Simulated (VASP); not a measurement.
Cr, 2 atoms in the cell. Symmetry: Cmcm, No. 63, orthorhombic system. The conventional cell has a = 4.031 Å, b = 2.850 Å, c = 4.031 Å, α = 90.00°, β = 90.00°, γ = 90.00°. Within 3.2 Å of Cr (site symmetry m2m) lie 14 Cr at 2.41 to 2.85 Å. 

```yaml
Program: VASP 6.6.1
Task: single point
Functional: PBE
Potentials_or_basis: VASP PAW PBE potentials, release 64 (Cr_pv)
Cutoff: 500 eV
k_mesh: 8 × 8 × 4
Occupations: fermi-dirac, width 0.1 eV
Spin: no spin polarisation
Dipole_correction: no
Further_INCAR_settings: ALGO = Normal; EDIFF = 1e-06; NBANDS = 19
```

Potentials or basis: VASP PAW PBE potentials, release 64 (Cr_pv).

Launch:

```console
$ cat potpaw_PBE.64/Cr_pv/POTCAR > POTCAR
$ mpirun -np 1 vasp_std > vasp.out
```

Hardware: 1 thread of Intel(R) Xeon(R) Processor (Emerald Rapids), on a shared host.

Question: How long does it take, and how much memory?

Answer: Wall time 29 s on 1 thread of Intel(R) Xeon(R) Processor (Emerald Rapids), with other jobs on the host, peak memory 0.14 GiB. Counts: scf iterations 12, k points 55.
